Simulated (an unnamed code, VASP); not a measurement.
This is a calculation of YN for the unnamed code.

File input.yaml:

```yaml
crystal:
  lattice:
    - [0.0, 2.4385, 2.4385]
    - [2.4385, 0.0, 2.4385]
    - [2.4385, 2.4385, 0.0]
  atoms:
    - { symbol: "Y", position: [0.0, 0.0, 0.0] }
    - { symbol: "N", position: [0.5, 0.5, 0.5] }
hamiltonian:
  xc: pbe
  pseudopotentials: { kind: paw }
kpoints:
  mp_grid: { grid: [9, 9, 9] }
scf:
  occupations: { method: gaussian, width: 0.014 }
output:
  forces: true
  stress: true
  eigenvalues: true
```

Potentials or basis: unnamed-code PAW.

Launch:

```console
$ dft run input.yaml --threads 2 --pin off --max-ram 5632MiB --backend cpu --events-out ev --progress --plain --runs-dir out
```

Question: Set up the same calculation for VASP 6.6.1. Potentials there: VASP PAW PBE potentials, release 64 (Y_sv, N).

Answer: As run (the cutoff follows the program's own potentials):

File INCAR:

```
SYSTEM = YN
ALGO = Normal
EDIFF = 1E-6
ENCUT = 600
GGA = PE
GGA_COMPAT = .False.
ISIF = 2
ISMEAR = 0
LASPH = .True.
LCHARG = .True.
LELF = .True.
LREAL = .False.
LVHAR = .True.
LWAVE = .False.
NBANDS = 15
NELM = 120
PREC = Accurate
SIGMA = 0.014
```

File KPOINTS:

```
k-points
0
Gamma
  9 9 9
  0 0 0
```

POSCAR

```
YN
1.0
    0.0000000000      2.4385000000      2.4385000000
    2.4385000000      0.0000000000      2.4385000000
    2.4385000000      2.4385000000      0.0000000000
Y N
1 1
Direct
    0.0000000000      0.0000000000      0.0000000000
    0.5000000000      0.5000000000      0.5000000000
```

Potentials or basis: VASP PAW PBE potentials, release 64 (Y_sv, N).

Command:

```console
$ cat potpaw_PBE.64/Y_sv/POTCAR potpaw_PBE.64/N/POTCAR > POTCAR
$ mpirun -np 1 vasp_std > vasp.out
```

Both were run:

|  | VASP | unnamed code | unnamed code less VASP |
| --- | --- | --- | --- |
| gap on the k mesh at the Fermi level (eV) | 0.23 | 0.24 | +0.003 |
| least direct gap on the mesh (eV) | 0.64 | 0.64 | +0.004 |
| pressure (GPa) | 2.7 | 3.0 | +0.26 |

Noted on the unnamed code's run: odd divisions of the mesh miss points on the zone boundary, where band edges often lie, so the gap on the mesh can be too wide.

Time and hardware:

- unnamed code: 0.46 s of wall time on 2 threads of an Arm Neoverse V2, started by `dft run input.yaml --threads 2 --pin off --max-ram 5632MiB --backend cpu --events-out ev --progress --plain --runs-dir out`.

Each time is that of a single run on a host shared with other jobs, which can slow it. A run may also have computed things that aren't shown. The unnamed code was a development build. These times show the scale of the cost.
